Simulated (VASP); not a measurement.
Here is a VASP 6.6.1 calculation.

File INCAR:

```
PREC = Accurate ; ENCUT = 520
EDIFF = 1E-6 ; ISMEAR = 0
SIGMA = 0.03 ; LREAL = Auto
LASPH = True ; NELM = 120
ALGO = Normal ; ISIF = 2
LWAVE = False ; LCHARG = False
GGA = PS ; NBANDS = 185
GGA_COMPAT = False ; NELMDL = -8
```

KPOINTS

```
Automatic mesh
0
Gamma
  1 1 1
```

File POSCAR:

```
Al24H2O37
1.0
    9.5180000000      0.0000000000      0.0000000000
   -4.7590000000      8.2428300000      0.0000000000
    0.0000000000      0.0000000000     21.5063460000
Al O H
24 37 2
Direct
    0.0000000000      0.0000000000      0.2169200000
    0.3349833200      0.1666013100      0.3034778300
   -0.0015479500     -0.0009417600      0.3582247100
    0.3333330000      0.1666670000      0.1162450000
    0.1666670000      0.3333330000      0.1941760000
    0.1671804400      0.3351774000      0.3161160600
    0.0000000000      0.5000000000      0.2169200000
    0.3345996200      0.6654757300      0.3051874700
   -0.0004894100      0.5002000300      0.3608926800
    0.3333330000      0.6666670000      0.1162450000
    0.1666670000      0.8333330000      0.1941760000
    0.1665980900      0.8331716300      0.3175519400
    0.5000000000      0.0000000000      0.2169200000
    0.8327124400      0.1671276700      0.3055434100
    0.5005736700      0.0004142400      0.3619000500
    0.8333330000      0.1666670000      0.1162450000
    0.6666670000      0.3333330000      0.1941760000
    0.6648584900      0.3346521200      0.3171647800
    0.5000000000      0.5000000000      0.2169200000
    0.8303250800      0.6654667700      0.3047854300
    0.5079457400      0.5086317300      0.3808858800
    0.8333330000      0.6666670000      0.1162450000
    0.6666670000      0.8333330000      0.1941760000
    0.6653219800      0.8314209900      0.3168318700
    0.1531200000      0.0000000000      0.1552100000
    0.0000000000      0.1531200000      0.1552100000
    0.3468800000      0.3468800000      0.1552100000
    0.4939327600      0.1753399200      0.3587215300
    0.3278359500      0.3227751500      0.3582877100
    0.1809446700      0.0070406100      0.3582554400
    0.0103790600      0.3349899500      0.2584866900
    0.1653517600      0.1763159700      0.2584686400
    0.3211297800      0.4870528500      0.2575230900
    0.1531200000      0.5000000000      0.1552100000
    0.0000000000      0.6531200000      0.1552100000
    0.3468800000      0.8468800000      0.1552100000
    0.4952457000      0.6740349200      0.3580845300
    0.3250367700      0.8196694200      0.3588852300
    0.1804054500      0.5043133500      0.3596808800
    0.0110167200      0.8357146600      0.2587013900
    0.1646948700      0.6755998900      0.2586804000
    0.3231664400      0.9879067700      0.2579642600
    0.6531200000      0.0000000000      0.1552100000
    0.5000000000      0.1531200000      0.1552100000
    0.8468800000      0.3468800000      0.1552100000
    0.9974526000      0.1771643900      0.3589487300
    0.8234027800      0.3199819300      0.3587505800
    0.6805919900      0.0044542800      0.3588569800
    0.5109570800      0.3329955600      0.2571048200
    0.6646683300      0.1757548800      0.2584505600
    0.8235480000      0.4888838100      0.2581608700
    0.6531200000      0.5000000000      0.1552100000
    0.5000000000      0.6531200000      0.1552100000
    0.8468800000      0.8468800000      0.1552100000
    0.9943429500      0.6756437500      0.3587578300
    0.8228853600      0.8183390200      0.3590165500
    0.6781079800      0.5056240600      0.3578574600
    0.5112417400      0.8351045700      0.2581791000
    0.6666245200      0.6791401300      0.2566372800
    0.8257627800      0.9903496500      0.2590266500
    0.4155455700      0.4201325300      0.4583329600
    0.3585366800      0.4705617600      0.4766834300
    0.3300740200      0.3278757600      0.4182932700
```

Potentials or basis: VASP PAW PBE potentials, release 64 (Al, O, H).

Run with:

```sh
$ cat potpaw_PBE.64/Al/POTCAR potpaw_PBE.64/O/POTCAR potpaw_PBE.64/H/POTCAR > POTCAR
$ mpirun -np 1 vasp_gam > vasp.out
```

(1) Estimate the largest force.

## Answers

(1) 6.718 eV/Å.

Caveat: the k points lie up to 0.76 Å⁻¹ apart; there is no dipole correction, which matters where the two faces differ; the PAW data sets were made with another functional, which shifts forces and pressure a little.

Time and hardware: the PBEsol single point behind this (63 atoms in its input) took 17 min of wall time on one MPI rank of virtual AMD Turin. The host was shared, so the time is rough.
